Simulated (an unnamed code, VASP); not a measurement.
**NbP in VASP and in the unnamed code**

Contents of POSCAR:

```
NbP
1.0
    3.3144580917     -0.0000000289      0.0000000000
   -1.6572290208      2.8704049216      0.0000000000
    0.0000000000      0.0000000000      6.7227340000
Nb P
2 2
Direct
    0.0000000000      0.0000000000      0.0000000000
    0.0000000000      0.0000000000      0.5000000000
    0.3333333333      0.6666666667      0.2500000000
    0.6666666667      0.3333333333      0.7500000000
```

Contents of INCAR.step1:

```
SYSTEM = NbP
ALGO     = Normal         ! electronic algorithm
EDIFF    = 1E-4           ! SCF threshold, eV
ENCUT    = 520            ! plane-wave cutoff, eV
GGA      = PE             ! functional
ISMEAR   = 0              ! smearing method
LASPH    = .TRUE.         ! aspherical terms in the spheres
LCHARG   = .FALSE.        ! write CHGCAR
LREAL    = .FALSE.        ! projectors in reciprocal space
LWAVE    = .TRUE.         ! write WAVECAR
NBANDS   = 26             ! bands
NELM     = 100            ! most SCF steps
PREC     = Accurate       ! precision mode
SIGMA    = 0.1            ! smearing width, eV
```

Contents of INCAR.step2:

```
SYSTEM = NbP
ALGO     = Normal         ! electronic algorithm
EDIFF    = 1E-7           ! SCF threshold, eV
ENCUT    = 520            ! plane-wave cutoff, eV
ISIF     = 2              ! what is computed and relaxed
ISMEAR   = 0              ! smearing method
ISTART   = 1            
LASPH    = .TRUE.         ! aspherical terms in the spheres
LCHARG   = .TRUE.         ! write CHGCAR
LELF     = .TRUE.         ! ELF
LMIXTAU  = .TRUE.       
LREAL    = .FALSE.        ! projectors in reciprocal space
LVHAR    = .TRUE.       
LWAVE    = .FALSE.        ! write WAVECAR
METAGGA  = R2SCAN         ! meta-GGA
NBANDS   = 26             ! bands
NELM     = 100            ! most SCF steps
PREC     = Accurate       ! precision mode
SIGMA    = 0.1            ! smearing width, eV
```

The input KPOINTS:

```
k-points
0
G
  18 18 8
  0 0 0
```

Input for the unnamed code:

```yaml
crystal:
  lattice:
    - [3.3144580917, -2.89e-08, 0.0]
    - [-1.6572290208, 2.8704049216, 0.0]
    - [0.0, 0.0, 6.722734]
  atoms:
    - { symbol: Nb, position: [0.0, 0.0, 0.0] }
    - { symbol: Nb, position: [0.0, 0.0, 0.5] }
    - { symbol: P, position: [0.3333333333, 0.6666666667, 0.25] }
    - { symbol: P, position: [0.6666666667, 0.3333333333, 0.75] }
basis:
  ecutwfc: 500
kpoints:
  mp_grid: { grid: [18, 18, 8] }
  band_path:
    path:
      - [[0.0, 0.0, 0.0], [0.5, 0.0, 0.0], [0.33333333, 0.33333333, 0.0], [0.0, 0.0, 0.0], [0.0, 0.0, 0.5], [0.5, 0.0, 0.5], [0.33333333, 0.33333333, 0.5], [0.0, 0.0, 0.5]]
      - [[0.5, 0.0, 0.5], [0.5, 0.0, 0.0]]
      - [[0.33333333, 0.33333333, 0.5], [0.33333333, 0.33333333, 0.0]]
    npoints: 14
hamiltonian:
  xc: r2scan
scf:
  occupations: { method: gaussian, width: 0.1 }
  n_extra_bands: 10
output:
  forces: true
  stress: true
  eigenvalues: true
  populations: true
  dos: { projected: true, de: 0.02, nscf_kmesh: { grid: [22, 22, 10] } }
  bader: true
  write_density: true
  write_potential: true
  elf: true
  volumetric_format: npy
```

Alike in both runs: task single point; functional r2SCAN; k mesh 18 × 18 × 8; occupations gaussian, width 0.1 eV; no spin polarisation.

```csv
,VASP,unnamed code
version,VASP 6.6.1,unnamed code
potentials or method,"VASP PAW PBE potentials, release 64 (Nb_sv, P)","scalar-relativistic, plane waves, PAW"
plane-wave cutoff (eV),520,500
valence electrons in the cell,36,36
```

|  | VASP | unnamed code | unnamed code less VASP |
| --- | --- | --- | --- |
| gap on the k mesh at the Fermi level (eV) | none | none | - |
| pressure (GPa) | -1.0 | -0.6 | +0.40 |
| traceless stress, the component that is largest in VASP (GPa) | -1.35 | -1.28 | +0.071 |

VASP's potentials were made for PBE, not for r2SCAN. A gap of «none» marks a metal or a gap that the smearing closes. The functional is the same, so the differences come from potentials, cutoffs and numerics.

Cost of the runs:

- unnamed code: 112 s of wall time on 1 thread of an Arm Neoverse V1, started by `dft run input.yaml --threads 1 --pin off --max-ram 3072MiB --backend cpu --events-out ev --progress --plain --runs-dir out`.

Each run was timed once on a host shared with other jobs, which can slow it. A run may also have computed things that aren't shown. The unnamed code was a development build.
